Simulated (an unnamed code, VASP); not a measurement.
# Two plane-wave programs on PbF2

```
Pb F
1.0
     3.98096    0.00000    0.00000
    -1.99048    3.44761    0.00000
     0.00000    0.00000    5.06883
Pb F
1 2
Direct
  0.00000 0.00000 0.50000
  0.66667 0.33333 0.30233
  0.33333 0.66667 0.69767
```

Alike in both runs: functional PBE; k mesh 9 × 9 × 6; occupations gaussian, width 0.02 eV; no spin polarisation.

The unnamed code relaxed the structure, and its values are those at the end. VASP's run is a single point on that final structure, the one shown.

|  | VASP | unnamed code |
| --- | --- | --- |
| version | VASP 6.6.1 | unnamed code |
| potentials or method | VASP PAW PBE potentials, release 64 (Pb_d, F), cutoff 520 eV | scalar-relativistic, plane waves, PAW |
| valence electrons in the cell | 28 | 28 |

```csv
,VASP,unnamed code,unnamed code less VASP
gap on the k mesh at the Fermi level (eV),3.03,3.03,-0.001
least direct gap on the mesh (eV),4.19,4.19,+0.003
pressure (GPa),-0.1,0.0,+0.16
```

The functional is the same, so the differences come from potentials, cutoffs and numerics.

Neither program's run includes spin-orbit coupling.
